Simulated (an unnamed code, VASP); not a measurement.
Two plane-wave programs on Si4O7

File INCAR:

```
  PREC = Accurate
  ENCUT = 520
  EDIFF = 1E-6
  ISMEAR = 0
  SIGMA = 0.05
  LREAL = F
  LASPH = T
  NELM = 80
  ALGO = Normal
  ISIF = 2
  LWAVE = F
  LCHARG = T
  GGA = PE
  LELF = T
  LVHAR = T
  NBANDS = 40
```

Contents of KPOINTS:

```
Automatic mesh
0
Gamma
  6 6 6
```

Contents of POSCAR:

```
Si4O7
1.0
    0.0000000000      4.2357990674     -2.6899428419
    0.0000000000     -4.2357990674     -2.6899428419
   -4.2357990674      0.0000000000      2.6899428419
Si O
4 7
Direct
    0.2500000000      0.7500000000      0.5000000000
    0.7500000000      0.2500000000      0.5000000000
    0.0000000000      0.0000000000      1.0000000000
    0.5000000000      0.5000000000      1.0000000000
    1.0000000000      0.3069827092      0.3069827092
    0.5569827092      0.7500000000      0.8069827092
    0.0569827092      0.2500000000      0.8069827092
    0.0000000000      0.6930172908      0.6930172908
    0.4165320675      0.1930172908      0.6095493583
    0.9430172908      0.7500000000      0.1930172908
    0.4430172908      0.2500000000      0.1930172908
```

Input for the unnamed code:

```yaml
crystal:
  lattice:
    - [0.0, 4.2357990674, -2.6899428419]
    - [0.0, -4.2357990674, -2.6899428419]
    - [-4.2357990674, 0.0, 2.6899428419]
  atoms:
    - { symbol: Si, position: [0.25, 0.75, 0.5] }
    - { symbol: Si, position: [0.75, 0.25, 0.5] }
    - { symbol: Si, position: [0.0, 0.0, 1.0] }
    - { symbol: Si, position: [0.5, 0.5, 1.0] }
    - { symbol: O, position: [1.0, 0.3069827092, 0.3069827092] }
    - { symbol: O, position: [0.5569827092, 0.75, 0.8069827092] }
    - { symbol: O, position: [0.0569827092, 0.25, 0.8069827092] }
    - { symbol: O, position: [0.0, 0.6930172908, 0.6930172908] }
    - { symbol: O, position: [0.4165320675, 0.1930172908, 0.6095493583] }
    - { symbol: O, position: [0.9430172908, 0.75, 0.1930172908] }
    - { symbol: O, position: [0.4430172908, 0.25, 0.1930172908] }
basis:
  ecutwfc: 420
kpoints:
  mp_grid: { grid: [6, 6, 6] }
hamiltonian:
  xc: pbe
  pseudopotentials: { kind: paw, paw: { folder: soft_1 } }
scf:
  occupations: { method: gaussian, width: 0.05 }
output:
  forces: true
  stress: true
  eigenvalues: true
  write_density: true
  write_potential: true
  elf: true
  volumetric_format: npy
```

Change from the starting cell: O vacancy; atom 9 moved 0.000 of the way to it and -0.500 Å across, host rigid.

Alike in both runs: task single point; functional PBE; k mesh 6 × 6 × 6; occupations gaussian, width 0.05 eV; no spin polarisation.

|  | VASP | unnamed code |
| --- | --- | --- |
| version | VASP 6.6.1 | unnamed code |
| potentials or method | VASP PAW PBE potentials, release 64 (Si, O) | scalar-relativistic, plane waves, PAW |
| plane-wave cutoff (eV) | 520 | 420 |
| valence electrons in the cell | 58 | 58 |

VASP gave:

* gap on the k mesh at the Fermi level (eV): 1.79
* least direct gap on the mesh (eV): 2.10
* pressure (GPa): 0.1
* traceless stress, the component that is largest in VASP (GPa): 3.39
* rms of the force components (eV/Å): 1.267

Question: Estimate the unnamed code's values.

Answer: gap on the k mesh at the Fermi level (eV): 1.80; least direct gap on the mesh (eV): 2.11; pressure (GPa): -0.2; traceless stress, the component that is largest in VASP (GPa): 3.60; rms of the force components (eV/Å): 1.266.

Atom by atom the forces differ by 0.012 eV/Å (rms over components).

Time and hardware:

- unnamed code: 11 s of wall time on 4 threads of an Arm Neoverse V1, started by `dft run input.yaml --threads 4 --pin off --max-ram 8192MiB --backend cpu --events-out ev --progress --plain --runs-dir out`.

Each time is that of a single run on a host shared with other jobs, which can slow it. A run may also have computed things that aren't shown. The unnamed code was a development build.
